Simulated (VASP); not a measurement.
Set up this calculation in VASP 6.6.1, as the native input.

- Task: relaxation of cell and atoms
- Functional: PBE
- Potentials or basis: VASP PAW PBE potentials, release 64 (Zn, O)
- Cutoff: 600 eV
- k mesh: 12 × 12 × 6
- Occupations: gaussian, width 0.01 eV
- Spin: no spin polarisation
- Dipole correction: no
- Further INCAR settings: ALGO = Normal; EDIFF = 1e-06; IBRION = 2; EDIFFG = -0.001; NSW = 80; ISIF = 3

The structure of ZnO lies in POSCAR:

```
ZnO
1.0
    3.2795288179      0.0000000000      0.0000000000
   -1.6397644089      2.8401552687      0.0000000000
    0.0000000000      0.0000000000      5.2929053609
Zn O
2 2
Direct
    0.3333333333      0.6666666667      0.0014933897
    0.6666666667      0.3333333333      0.5014933897
    0.3333333333      0.6666666667      0.3806066003
    0.6666666667      0.3333333333      0.8806066003
```

These files were run (other wordings do the same):

INCAR

```
PREC = Accurate
ENCUT = 600
EDIFF = 1E-6
ISMEAR = 0
SIGMA = 0.01
LREAL = False
LASPH = True
NELM = 100
ALGO = Normal
ISIF = 3
LWAVE = False
LCHARG = False
GGA = PE
IBRION = 2
NSW = 80
EDIFFG = -0.001
```

KPOINTS

```
regular mesh
0
Gamma
  12 12 6
```

Potentials or basis: VASP PAW PBE potentials, release 64 (Zn, O).

Command:

```sh
$ cat potpaw_PBE.64/Zn/POTCAR potpaw_PBE.64/O/POTCAR > POTCAR
$ mpirun -np 1 vasp_std > vasp.out
```

Results of the run:

| Item | Value |
| --- | --- |
| Relaxed volume | 12.39 Å³/atom |
| Relaxed cell | a = 3.285 Å, b = 3.285 Å, c = 5.302 Å, α = 90.00°, β = 90.00°, γ = 120.00° |
| Space group after relaxing (to 0.1 Å) | P6_3mc (No. 186) |
| Energy gained by relaxing | 0.2 meV/atom |
| Ionic steps | 5 |
| Pressure after relaxing | 0.0 GPa |
| Band gap on the k mesh | 0.72 eV |

Caveat: semilocal functionals underestimate gaps, and a narrow one can read as zero.

Run time: 3.9 min on 1 thread of Intel(R) Xeon(R) Platinum 8488C (Sapphire Rapids) (shared host), peak memory 0.24 GiB.
